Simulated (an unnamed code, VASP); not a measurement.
Two plane-wave programs on Al2O3

```
CELL_PARAMETERS angstrom
4.95524 -2.82437 0.00000
4.95524 2.82437 0.00000
0.00000 0.00000 4.92964
ATOMIC_POSITIONS crystal
Al 0.99255 0.67128 0.93173
Al 0.32872 0.00745 0.93173
Al 0.67128 0.99255 0.43173
Al 0.00745 0.32872 0.43173
O 0.78090 0.21910 0.48913
O 0.89874 0.65906 0.58758
O 0.34094 0.10126 0.58758
O 0.65906 0.89874 0.08758
O 0.10126 0.34094 0.08758
O 0.21910 0.78090 0.98913
```

Change from the starting cell: strain +0.0250 x Voigt [1, 1, 0, 0, 0, 0], atoms carried along.

Alike in both runs: task single point; functional r2SCAN; k mesh 6 × 6 × 6; occupations gaussian, width 0.05 eV; no spin polarisation.

|  | VASP | unnamed code |
| --- | --- | --- |
| version | VASP 6.6.1 | unnamed code |
| potentials or method | VASP PAW PBE potentials, release 64 (Al, O) | scalar-relativistic, plane waves, PAW |
| plane-wave cutoff (eV) | 660 | 500 |
| valence electrons in the cell | 48 | 48 |

|  | VASP | unnamed code | unnamed code less VASP |
| --- | --- | --- | --- |
| gap on the k mesh at the Fermi level (eV) | 4.60 | 4.59 | -0.003 |
| least direct gap on the mesh (eV) | 4.60 | 4.59 | -0.003 |
| pressure (GPa) | -7.8 | -7.4 | +0.38 |
| traceless stress, the component that is largest in VASP (GPa) | 4.60 | 4.64 | +0.038 |
| rms of the force components (eV/Å) | 0.266 | 0.272 | +0.0063 |

VASP's potentials were made for PBE, not for r2SCAN. Atom by atom the forces differ by 0.016 eV/Å (rms over components).

Cost of the runs:

|  | VASP | unnamed code |
| --- | --- | --- |
| wall time | not given | 24 s |
| run on | 1 core | 2 threads |
| processor | Intel Xeon 8259CL | Arm Neoverse V1 |
| launch command | `mpirun -np 1 vasp_std > vasp.out` | `dft run input.yaml --threads 2 --pin off --max-ram 5120MiB --backend cpu --events-out ev --progress --plain --runs-dir out` |

Each time is that of a single run on a shared host, so it is rough. A run may also have computed things that aren't shown. The unnamed code was a development build. These times show the scale of the cost.
